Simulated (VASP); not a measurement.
Input of a VASP 6.6.1 run:

Contents of INCAR:

```
  ALGO = Normal
  EDIFF = 1E-7
  ENCUT = 520
  GGA = CA
  ISIF = 2
  ISMEAR = -1
  ISPIN = 2
  LASPH = True
  LCHARG = False
  LMAXMIX = 4
  LORBIT = 11
  LREAL = Auto
  LUSENCCL = False
  LWAVE = False
  MAGMOM = 0 0 0 0 0 0 0 0 3.5 3.5 3.5 3.5 3.5 3.5 1.8 1.8 0 0 0 0 0 0 0 0 0 0 0 0 0 0 0 0
  NBANDS = 134
  NELM = 150
  PREC = Accurate
  SIGMA = 0.05
```

The input KPOINTS:

```
k-points
0
Gamma
  2 2 2
```

File POSCAR:

```
Li4Mn3CoO8
1.0
    6.2276420000      0.0000000000      0.0000000000
   -0.5748180000      6.1413850000      0.0000000000
   -0.1193010000     -0.0608270000      8.2197180000
Li Mn Co O
8 6 2 16
Direct
   -0.0449923100      0.5033650498      0.0239789248
    0.2729550814      0.7930096815      0.2232193367
    0.2176316226      0.1949905274      0.7547947509
    0.0364254879      0.0522624152      0.4350635873
    0.4355706725      0.5453677267      0.0150126805
    0.8707888748      0.7399326545      0.2073307138
    0.7897149237      0.2611568864      0.7589554775
    0.5730824637      0.0101321670      0.4771818206
    0.2501570606      0.2522837119      0.2428428810
    0.0148732416      0.5088728442      0.4896518348
    0.2367663366      0.7329274265      0.7577145591
    0.7428516211      0.2327029603      0.2485486728
    0.4949688591      0.5051412733      0.5140322332
    0.7449099076      0.7500373912      0.7392832698
    0.0024552493     -0.0016268193     -0.0031387938
    0.5017378422     -0.0124826521      0.0253050044
    0.1600582881      0.7751232688      0.9901921209
    0.0184074824      0.0815807035      0.2107371567
   -0.0052813985      0.5558534788      0.7333949899
    0.2913272165      0.2754900750      0.4914037197
    0.2787530922      0.1626593961      0.0140394111
    0.4466248659      0.4574210121      0.2597291051
    0.5063766293      0.9731573028      0.7748805981
    0.2348436729      0.7395057127      0.5259061199
    0.7394683390      0.7889426345      0.9584635385
    0.5220775487      0.0311602143      0.2690724913
    0.5033914269      0.5195090110      0.7612548265
    0.8018142625      0.2990364980      0.4997495048
    0.7680042114      0.1657597475      0.0064844074
    0.9859107378      0.4822547922      0.2270759167
    0.9941214307      0.9959345692      0.7581768620
    0.7261544192      0.7669347117      0.5103216436
```

Potentials or basis: VASP PAW LDA potentials, release 64 (Li_sv, Mn_pv, Co, O).

Run with:

```bash
$ cat potpaw_LDA.64/Li_sv/POTCAR potpaw_LDA.64/Mn_pv/POTCAR potpaw_LDA.64/Co/POTCAR potpaw_LDA.64/O/POTCAR > POTCAR
$ mpirun -np 1 vasp_std > vasp.out
```

(1) What does it give for the net moment?

(2) Estimate the largest force.

(3) Estimate the site moments.

Results:

(1) 10.79 μB per cell.

(2) 4.546 eV/Å.

(3) Li +0.00; Mn +0.22, -0.05, -0.03, +3.11, +3.32, +2.77; Co -0.02, +0.66; O +0.01, +0.00, -0.03, +0.05, +0.03, -0.02, +0.02, +0.04, -0.01, +0.06, +0.07 (each value once) μB.

Caveat: the k points lie up to 0.51 Å⁻¹ apart; the run started ferromagnetic, and an antiferromagnetic order may lie lower in energy; forces of over 1 eV/Å act on the atoms, so gaps and moduli don't describe the material at rest.

Cost: the LDA single point behind this (32 atoms in its input) needed 20 min on one NVIDIA H100 GPU, with one MPI rank of AMD EPYC 7R13 (Zen 3). The host and GPU were shared with other jobs, which can slow a run.
